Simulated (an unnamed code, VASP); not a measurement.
# Two plane-wave programs on AlCu3

```
CELL_PARAMETERS angstrom
0.11937 2.98428 2.98428
2.98428 0.11937 2.98428
2.98428 2.98428 0.11937
ATOMIC_POSITIONS crystal
Al 0.00000 0.00000 0.00000
Cu 0.50000 0.50000 0.50000
Cu 0.25000 0.25000 0.25000
Cu 0.75000 0.75000 0.75000
```

Alike in both runs: task single point; functional LDA; k mesh 14 × 14 × 14; occupations gaussian, width 0.15 eV; no spin polarisation.

```csv
,VASP,unnamed code
version,VASP 6.6.1,unnamed code
potentials or method,"VASP PAW LDA potentials, release 64 (Al, Cu)","scalar-relativistic, plane waves, PAW"
plane-wave cutoff (eV),520,520
valence electrons in the cell,36,60
```

VASP gave:

* gap on the k mesh at the Fermi level (eV): none
* pressure (GPa): -9.2
* traceless stress, the component that is largest in VASP (GPa): -3.25
* rms of the force components (eV/Å): 0.004

Question: What did the unnamed code give for the same quantities?

Answer: gap on the k mesh at the Fermi level (eV): none; pressure (GPa): -10.1; traceless stress, the component that is largest in VASP (GPa): -3.22; rms of the force components (eV/Å): 0.004.

The unnamed code warns that its potentials were made for another functional, while VASP's fit it. LDA's correlation is that of Perdew and Zunger in VASP and of Perdew and Wang (1992) in the unnamed code. Atom by atom the forces differ by 0.000 eV/Å (rms over components). A gap of «none» marks a metal or a gap that the smearing closes. VASP's potentials hold 36 valence electrons a cell and the unnamed code's 60, so a difference there can come from the potentials and not from the codes.

How long it took:

|  | VASP | unnamed code |
| --- | --- | --- |
| wall time | not given | 46 s |
| run on | 1 core | 2 threads |
| processor | Intel Xeon Platinum 8488C (Sapphire Rapids) | Arm Neoverse N1 |
| launch command | `mpirun -np 1 vasp_std > vasp.out` | `dft run input.yaml --threads 2 --pin off --max-ram 4096MiB --backend cpu --events-out ev --progress --plain --runs-dir out` |

Each time is that of a single run on a host shared with other jobs, which can slow it. A run may also have computed things that aren't shown. The unnamed code was a development build. These times show the scale of the cost.
